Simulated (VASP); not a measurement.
A run of VASP 6.6.1:

INCAR

```
SYSTEM = GeW4
ALGO = Normal
EDIFF = 1E-7
EDIFFG = -0.04
ENCUT = 500
GGA = PE
GGA_COMPAT = .FALSE.
IBRION = 2
ISIF = 3
ISMEAR = 0
LASPH = .TRUE.
LCHARG = .FALSE.
LREAL = .FALSE.
LWAVE = .FALSE.
NELM = 120
NELMIN = 4
NSW = 90
PREC = Accurate
SIGMA = 0.1
```

Contents of KPOINTS:

```
k-points
0
G
  4 4 4
  0 0 0
```

Contents of POSCAR:

```
GeW4
1.0
    4.3569590600      0.0000000000      0.0000000000
    0.0000000000      4.3569590600      0.0000000000
    0.0000000000      0.0000000000      4.3569590600
Ge W
1 4
Direct
    0.0000000000      0.0000000000      0.0000000000
    0.5000000000      0.5000000000      0.5000000000
    0.0000000000      0.5000000000      0.5000000000
    0.5000000000      0.0000000000      0.5000000000
    0.5000000000      0.5000000000      0.0000000000
```

Potentials or basis: VASP PAW PBE potentials, release 64 (Ge_d, W_sv).

Command:

```sh
$ cat potpaw_PBE.64/Ge_d/POTCAR potpaw_PBE.64/W_sv/POTCAR > POTCAR
$ mpirun -np 1 vasp_std > vasp.out
```

Hardware: 1 thread of Intel Xeon 8259CL, with other jobs on the host.

Q: Estimate the wall time of this run.

A: Run time: 2.2 min on 1 thread of Intel Xeon 8259CL (shared host), peak memory 0.2 GiB. Counts: scf iterations 79, k points 10, ion steps 5.
